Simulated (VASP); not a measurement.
Set up this calculation in VASP 6.6.1, as the native input.

```yaml
Task: single point
Functional: PBE
Potentials_or_basis: VASP PAW PBE potentials, release 64 (Pb_d, S, Te)
Cutoff: 520 eV
k_mesh: 12 × 12 × 1
Occupations: fermi-dirac, width 0.02 eV
Spin: no spin polarisation
Dipole_correction: yes
Further_INCAR_settings: ALGO = Normal; EDIFF = 1e-06; NBANDS = 20
```

The structure of TePbS lies in POSCAR:

```
TePbS
1.0
    3.8355611543      0.0000000000      0.0000000000
   -1.9177805771      3.3216933974      0.0000000000
    0.0000000000      0.0000000000     31.8750476353
Pb S Te
1 1 1
Direct
    0.0000000000      0.0000000000      0.2916230196
    0.3333333333      0.6666666667      0.3388507150
    0.6666666667      0.3333333333      0.2165838230
```

The input as run:

INCAR

```
PREC = Accurate
ENCUT = 520
EDIFF = 1E-6
ISMEAR = -1
SIGMA = 0.02
LREAL = F
LASPH = T
NELM = 60
ALGO = Normal
ISIF = 2
LWAVE = F
LCHARG = F
LDIPOL = T
IDIPOL = 3
DIPOL = 0.5 0.5 0.282
GGA = PE
NBANDS = 20
```

KPOINTS

```
regular mesh
0
Gamma
  12 12 1
```

Potentials or basis: VASP PAW PBE potentials, release 64 (Pb_d, S, Te).

Command:

```console
$ cat potpaw_PBE.64/Pb_d/POTCAR potpaw_PBE.64/S/POTCAR potpaw_PBE.64/Te/POTCAR > POTCAR
$ mpirun -np 1 vasp_std > vasp.out
```

Results of the run:

- Largest force: 0.217 eV/Å
- Band gap on the k mesh: zero (bands 13 and 14 overlap by 1.48 eV)

Caveat: spin-orbit coupling is left out, which moves the levels of the heavy elements.

Wall time 2.4 min on 1 thread of AMD EPYC 9R45 96-Core Processor (Zen 5), with other jobs on the host, peak memory 0.57 GiB.
